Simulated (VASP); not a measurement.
# Ti3W: single point with PBE

Ti3W:

```
Ti W
1.0
     5.58228    0.00000    0.00000
    -2.79114    4.83439    0.00000
     0.00000    0.00000    4.48064
Ti W
6 2
Direct
  0.83300 0.66600 0.25000
  0.16700 0.83300 0.75000
  0.33400 0.16700 0.25000
  0.16700 0.33400 0.75000
  0.83300 0.16700 0.25000
  0.66600 0.83300 0.75000
  0.33333 0.66667 0.25000
  0.66667 0.33333 0.75000
```

- Program: VASP 6.6.1
- Task: single point
- Functional: PBE
- Potentials or basis: VASP PAW PBE potentials, release 64 (Ti_sv, W_sv)
- Cutoff: 550 eV
- k mesh: 6 × 6 × 4
- Occupations: gaussian, width 0.1 eV
- Spin: no spin polarisation
- Dipole correction: no
- Second try: not_converged
- Further INCAR settings: ALGO = All; EDIFF = 1e-06; NBANDS = 60

- Pressure: 19.3 GPa
- Largest force: 0.130 eV/Å
- Band gap on the k mesh: zero (bands 50 and 51 overlap by 0.75 eV)

Forces on the atoms (eV/Å):
```
Ti   0.000 -0.130  0.000
Ti   0.112 -0.065  0.000
Ti   0.112  0.065  0.000
Ti   0.000  0.130  0.000
Ti  -0.112  0.065  0.000
Ti  -0.112 -0.065  0.000
W    0.000  0.000  0.000
W    0.000  0.000  0.000
```

Stress tensor (GPa, compression positive):
```
18.36  0.00  0.00
 0.00 18.36  0.00
 0.00  0.00 21.26
```

Levels at points of the mesh, in eV from the Fermi level:
| k point | band 47 | band 48 | band 49 | band 50 | band 51 | band 52 | band 53 | band 54 |
| --- | --- | --- | --- | --- | --- | --- | --- | --- |
| (0.00, 0.00, 0.00) | -0.29 | -0.29 | 0.49 | 0.49 | 0.50 | 0.58 | 0.58 | 0.65 |
| (0.50, 0.00, 0.00) | -1.17 | -0.69 | -0.55 | -0.06 | 0.27 | 0.37 | 0.45 | 0.63 |
| (0.00, 0.00, 0.50) | -0.28 | -0.28 | 0.45 | 0.45 | 0.45 | 0.45 | 1.65 | 1.65 |
| (0.50, 0.00, 0.50) | -0.98 | -0.98 | -0.56 | -0.56 | -0.21 | -0.21 | 0.10 | 0.10 |

Wall time 2.1 min on 4 MPI ranks on Intel(R) Xeon(R) 6975P-C (Granite Rapids), with other jobs on the host, peak memory 0.47 GiB a rank.

Caveat: the cell stands under pressure; spin-orbit coupling is left out, which moves the levels of the heavy elements.
